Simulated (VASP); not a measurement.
**Ta2Sn3: single point with PBE**

Ta2Sn3:

```
CELL_PARAMETERS angstrom
4.21498 -2.35335 0.03547
4.21498 2.35335 0.03547
-0.23630 0.00000 5.62232
ATOMIC_POSITIONS crystal
Ta 0.67255 0.67255 0.59889
Ta 0.32745 0.32745 0.40111
Sn 0.00000 0.00000 0.50000
Sn 0.66216 0.66216 0.10848
Sn 0.33784 0.33784 0.89152
```

| Quantity | Value |
| --- | --- |
| Program | VASP 6.6.1 |
| Task | single point |
| Functional | PBE |
| Potentials or basis | VASP PAW PBE potentials, release 64 (Ta_pv, Sn_d) |
| Cutoff | 500 eV |
| k mesh | 8 × 8 × 6 |
| Occupations | gaussian, width 0.1 eV |
| Spin | no spin polarisation |
| Dipole correction | no |
| Further INCAR settings | ALGO = Normal; EDIFF = 1e-06; NBANDS = 40 |

The pressure is 6.8 GPa. The largest force is 0.010 eV/Å and the band gap on the k mesh is zero (bands 32 and 33 overlap by 0.82 eV).

Forces on the atoms (eV/Å):
```
Ta   0.009  0.000 -0.002
Ta  -0.009  0.000  0.002
Sn   0.000  0.000  0.000
Sn  -0.002  0.000 -0.010
Sn   0.002  0.000  0.010
```

Levels at points of the mesh, in eV from the Fermi level:
| k point | band 28 | band 29 | band 30 | band 31 | band 32 | band 33 | band 34 | band 35 | band 36 | band 37 |
| --- | --- | --- | --- | --- | --- | --- | --- | --- | --- | --- |
| (0.00, 0.00, 0.00) | -2.02 | -1.86 | -1.04 | -0.92 | -0.18 | 0.22 | 0.28 | 1.95 | 2.67 | 2.98 |
| (0.50, 0.00, 0.00) | -2.85 | -1.78 | -1.77 | -1.22 | -0.99 | -0.07 | 0.02 | 1.97 | 2.07 | 2.51 |
| (0.50, 0.50, 0.00) | -2.76 | -1.71 | -1.61 | -1.26 | -1.01 | -0.02 | 0.31 | 1.86 | 2.19 | 2.28 |
| (0.00, 0.00, 0.50) | -1.98 | -1.82 | -1.80 | -1.52 | -1.48 | 0.60 | 1.66 | 1.69 | 2.61 | 2.72 |
| (0.50, 0.00, 0.50) | -2.72 | -2.40 | -1.56 | -1.45 | -1.16 | 1.19 | 1.46 | 1.66 | 1.98 | 2.76 |
| (0.50, 0.50, 0.50) | -2.48 | -2.17 | -1.42 | -1.28 | -1.24 | 1.28 | 1.33 | 1.37 | 2.23 | 2.56 |

It took 9.8 min on 1 thread of Oxide Virtual Turin-like Processor (shared host), peak memory 0.46 GiB.

Caveat: the cell stands under pressure; spin-orbit coupling is left out, which moves the levels of the heavy elements.
